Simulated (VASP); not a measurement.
Runs of VASP 6.6.1 on TePb. The structure is that of space group Fm-3m (No. 225), or close to it. The cells are those of the table. 

```csv
cell,k mesh,smearing,gap on the mesh (eV),pressure (GPa)
"a = 4.808 Å, angles 60.0°, 2 atoms",4 × 4 × 4,gaussian 0.05 eV,0.87,-6.0
"a = 4.726 Å, angles 60.0°, 2 atoms",4 × 4 × 4,gaussian 0.05 eV,0.81,-4.9
"a = 4.393 Å, angles 60.0°, 2 atoms",10 × 10 × 10,gaussian 0.02 eV,0.35,4.8
"a = 4.497 Å, angles 60.0°, 2 atoms",6 × 6 × 6,gaussian 0.05 eV,(b),(a)
```

Alike in all rows: level LDA; potentials or basis VASP PAW LDA potentials, release 64 (Pb_d, Te); no spin polarisation; cutoff (eV) 500.

Task: Fill in the values left out.

Result: (a) 0.6; (b) 0.53.

Caveats: spin-orbit coupling is left out, which moves the levels of the heavy elements; the cell stands under tension (at least some runs); the cell stands under pressure (at least some runs).

A k mesh can miss the band edges, and the runs leave out spin-orbit coupling on Pb, Te.

Time and hardware: 4 timed runs behind this (LDA single point; inputs of 2 atoms) needed 10 to 42 s of wall time each, on one MPI rank of Intel Xeon (Emerald Rapids) or Intel Xeon 8481C. Launch command: `mpirun -np 1 vasp_std > vasp.out`. The hosts were shared with other jobs.
